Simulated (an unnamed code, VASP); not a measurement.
Two plane-wave programs on PtSe2

Contents of INCAR:

```
  PREC = Accurate
  ENCUT = 400
  EDIFF = 1E-6
  ISMEAR = 0
  SIGMA = 0.04
  LREAL = F
  LASPH = T
  NELM = 120
  ALGO = Normal
  ISIF = 2
  LWAVE = F
  LCHARG = T
  LDIPOL = T
  IDIPOL = 3
  DIPOL = 0.5 0.5 0.421
  GGA = PS
  IVDW = 13
  LELF = T
  LVHAR = T
  LVACPOTAV = T
  NBANDS = 43
  GGA_COMPAT = F
  NELMDL = -8
```

Contents of KPOINTS:

```
Automatic mesh
0
Gamma
  6 6 1
```

The input POSCAR:

```
PtSe2
1.0
    5.6293919388      3.2501309512      0.0000000000
   -5.6293919388      3.2501309512      0.0000000000
    0.0000000000      0.0000000000     20.8200000000
Se Pt
6 3
Direct
    0.3333330000      0.3333330000      0.3601312080
    0.6668444057      1.0010159506      0.3601309226
   -0.0008369846      0.6668442746      0.3601305720
    0.3328489108      0.9996063038      0.4811703316
    0.6659180478      0.6673311140      0.4811714013
    0.0005750742      0.3342556290      0.4811703908
   -0.0002201424      0.0003966342      0.4207590948
    0.3331141187      0.6670646810      0.4204864700
    0.6664476182      0.3337315529      0.4208965371
```

Input for the unnamed code:

```yaml
crystal:
  lattice:
    - [5.6293919388, 3.2501309512, 0.0]
    - [-5.6293919388, 3.2501309512, 0.0]
    - [0.0, 0.0, 20.82]
  atoms:
    - { symbol: Se, position: [0.333333, 0.333333, 0.360131208] }
    - { symbol: Se, position: [0.6668444057, 1.0010159506, 0.3601309226] }
    - { symbol: Se, position: [-0.0008369846, 0.6668442746, 0.360130572] }
    - { symbol: Pt, position: [-0.0002201424, 0.0003966342, 0.4207590948] }
    - { symbol: Pt, position: [0.3331141187, 0.667064681, 0.42048647] }
    - { symbol: Pt, position: [0.6664476182, 0.3337315529, 0.4208965371] }
    - { symbol: Se, position: [0.3328489108, 0.9996063038, 0.4811703316] }
    - { symbol: Se, position: [0.6659180478, 0.667331114, 0.4811714013] }
    - { symbol: Se, position: [0.0005750742, 0.334255629, 0.4811703908] }
basis:
  ecutwfc: 420
kpoints:
  mp_grid: { grid: [6, 6, 1] }
hamiltonian:
  xc: pbesol
  dispersion: d4
  pseudopotentials: { kind: paw, paw: { folder: soft_1 } }
scf:
  occupations: { method: gaussian, width: 0.04 }
  n_extra_bands: 9
  max_iter: 160
output:
  forces: true
  eigenvalues: true
  write_density: true
  write_potential: true
  elf: true
  volumetric_format: npy
efield:
  axis: 3
  dipole_correction: true
```

Alike in both runs: task single point; functional PBEsol; dispersion D4; k mesh 6 × 6 × 1; occupations gaussian, width 0.04 eV; no spin polarisation.

|  | VASP | unnamed code |
| --- | --- | --- |
| version | VASP 6.6.1 | unnamed code |
| potentials or method | VASP PAW PBE potentials, release 64 (Se, Pt), cutoff 400 eV | scalar-relativistic, plane waves, PAW |
| valence electrons in the cell | 66 | 150 |

|  | VASP | unnamed code | unnamed code less VASP |
| --- | --- | --- | --- |
| gap on the k mesh at the Fermi level (eV) | 1.40 | 1.41 | +0.008 |
| least direct gap on the mesh (eV) | 1.48 | 1.49 | +0.009 |
| rms of the force components (eV/Å) | 0.022 | 0.018 | -0.0042 |

VASP's potentials were made for PBE, not for PBEsol, and the unnamed code warns of the same on its side. VASP's potentials hold 66 valence electrons a cell and the unnamed code's 150, so a difference there can come from the potentials and not from the codes. The unnamed code's warnings: structure snapped to symmetry, xc potential rough in thin density.

Neither program's run includes spin-orbit coupling.

Cost of the runs:

- unnamed code: 33 s of wall time on 4 threads of an Intel Xeon at 2.5 GHz (Skylake/Cascade Lake), started by `dft run input.yaml --threads 4 --pin off --max-ram 12288MiB --backend cpu --events-out ev --progress --plain --runs-dir out`.

Each time is that of a single run on a shared host, so it is rough. A run may also have computed things that aren't shown. The unnamed code was a development build.
